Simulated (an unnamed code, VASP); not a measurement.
**InAs in VASP and in the unnamed code**

```xyz
2
Lattice="0.0000 2.6942 3.8096 2.6942 0.0000 3.8096 2.6942 2.6942 0.0000" Properties=species:S:1:pos:R:3 pbc="T T T"
In    0.0000    0.0000    0.0000
As    4.0413    4.0413    5.7144
```

Alike in both runs: task single point; functional r2SCAN; k mesh 10 × 10 × 10; occupations gaussian, width 0.03 eV; no spin polarisation.

```csv
,VASP,unnamed code
version,VASP 6.6.1,unnamed code
potentials or method,"VASP PAW PBE potentials, release 64 (In_d, As)","scalar-relativistic, plane waves, PAW"
plane-wave cutoff (eV),520,500
valence electrons in the cell,18,28
```

The unnamed code gave:

```
gap on the k mesh at the Fermi level (eV)                     : none
pressure (GPa)                                                : 0.6
traceless stress, the component that is largest in VASP (GPa) : -12.14
```

Problem. Estimate VASP's values.

Solution. gap on the k mesh at the Fermi level (eV): none; pressure (GPa): 0.6; traceless stress, the component that is largest in VASP (GPa): -12.12.

VASP's potentials were made for PBE, not for r2SCAN. A gap of «none» marks a metal or a gap that the smearing closes. VASP's potentials hold 18 valence electrons a cell and the unnamed code's 28, so a difference there can come from the potentials and not from the codes.

Time and hardware:

|  | VASP | unnamed code |
| --- | --- | --- |
| wall time | not given | 7.4 s |
| run on | 1 core | 1 thread |
| processor | Intel Xeon 6975P-C (Granite Rapids) | AMD EPYC 9R45 (Zen 5) |
| launch command | `mpirun -np 1 vasp_std > vasp.out` | `dft run input.yaml --threads 1 --pin off --max-ram 2560MiB --backend cpu --events-out ev --progress --plain --runs-dir out` |

Each run was timed once on a host shared with other jobs, which can slow it. A run may also have computed things that aren't shown. The unnamed code was a development build. These times show the scale of the cost.
